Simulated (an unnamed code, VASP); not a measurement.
## Ga in VASP and in the unnamed code

INCAR

```
SYSTEM = Ga
  PREC = Accurate
  ENCUT = 520
  EDIFF = 1E-8
  ISMEAR = -1
  SIGMA = 0.08
  LREAL = .False.
  LASPH = .True.
  NELM = 60
  ALGO = Normal
  ISIF = 2
  LWAVE = .False.
  LCHARG = .False.
  GGA = CA
  LEFG = .True.
  NBANDS = 20
```

The input KPOINTS:

```
regular mesh
0
Gamma
  12 12 10
  0 0 0
```

POSCAR

```
Ga
1.0
    1.4065000000     -3.9430500000      0.0000000000
    1.4065000000      3.9430500000      0.0000000000
    0.0000000000      0.0000000000      3.1700000000
Ga
2
Direct
    0.8670000000      0.1330000000      0.2500000000
    0.1330000000      0.8670000000      0.7500000000
```

Input for the unnamed code:

```yaml
crystal:
  lattice:
    - [1.4065, -3.94305, 0.0]
    - [1.4065, 3.94305, 0.0]
    - [0.0, 0.0, 3.17]
  atoms:
    - { symbol: Ga, position: [0.867, 0.133, 0.25] }
    - { symbol: Ga, position: [0.133, 0.867, 0.75] }
kpoints:
  mp_grid: { grid: [12, 12, 10] }
scf:
  occupations: { method: fermi_dirac, width: 0.08 }
hamiltonian:
  xc: lda
  pseudopotentials: { kind: paw }
output:
  forces: true
  stress: true
  eigenvalues: true
  efg: { contact_densities: true }
```

Change from the starting cell: equal xx and yy strain of -3 %, PAW files.

Alike in both runs: task electric field gradients; functional LDA; k mesh 12 × 12 × 10; occupations fermi-dirac, width 0.08 eV; no spin polarisation.

|  | VASP | unnamed code |
| --- | --- | --- |
| version | VASP 6.6.1 | unnamed code |
| potentials or method | VASP PAW LDA potentials, release 64 (Ga_d) | PAW with the unnamed code's default frozen-core files, scalar-relativistic |
| plane-wave cutoff (eV) | 520 | 420 |
| valence electrons in the cell | 26 | 26 |

The unnamed code gave:

* pressure (GPa): -0.9
* traceless stress, the component that is largest in VASP (GPa): -2.20
* rms of the force components (eV/Å): 0.113
* size of Vzz on the site where it differs most (V/Å²): 29.1

Q: Estimate VASP's values.

A: Pressure (GPa): -0.8; traceless stress, the component that is largest in VASP (GPa): -2.20; rms of the force components (eV/Å): 0.115; size of Vzz on the site where it differs most (V/Å²): 28.4.

LDA's correlation is that of Perdew and Zunger in VASP and of Perdew and Wang (1992) in the unnamed code. Atom by atom the forces differ by 0.001 eV/Å (rms over components).

Cost of the runs:

- unnamed code: 11 s of wall time on 1 thread of an Arm Neoverse V1, started by `dft run input.yaml --threads 1 --pin off --max-ram 3072MiB --backend cpu --events-out ev --progress --plain --runs-dir out`.

Each run was timed once on a shared host, so it is rough. A time includes anything else that the run computed. The unnamed code was a development build. These times show the scale of the cost.
